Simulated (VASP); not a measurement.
A run of VASP 6.6.1 is set up as follows.

File INCAR:

```
SYSTEM = Hf
  PREC = Accurate
  ENCUT = 500
  EDIFF = 1E-6
  ISMEAR = -1
  SIGMA = 0.1
  LREAL = .FALSE.
  LASPH = .TRUE.
  NELM = 120
  ALGO = Normal
  ISIF = 2
  LWAVE = .FALSE.
  LCHARG = .FALSE.
  GGA = CA
  NBANDS = 11
  GGA_COMPAT = .FALSE.
```

File KPOINTS:

```
Automatic mesh
0
G
  16 16 16
  0 0 0
```

File POSCAR:

```
Hf
1.0
    0.0000000000      2.1254843885      2.1254843885
    2.1254843885      0.0000000000      2.1254843885
    2.1254843885      2.1254843885      0.0000000000
Hf
1
Direct
    0.0000000000      0.0000000000      0.0000000000
```

Potentials or basis: VASP PAW LDA potentials, release 64 (Hf_pv).

Command:

```console
$ cat potpaw_LDA.64/Hf_pv/POTCAR > POTCAR
$ mpirun -np 1 vasp_std > vasp.out
```

Problem. Predict the pressure.

Solution. 10.3 GPa.

Problem. What does it give for the band gap on the k mesh?

Solution. Zero (bands 5 and 6 overlap by 1.84 eV).

Caveat: the cell stands under pressure; spin-orbit coupling is left out, which moves the levels of the heavy elements.

The LDA single point behind this needed 16 s (wall time) on one MPI rank of Intel Xeon (Emerald Rapids). The host was shared with other jobs, which can slow a run.
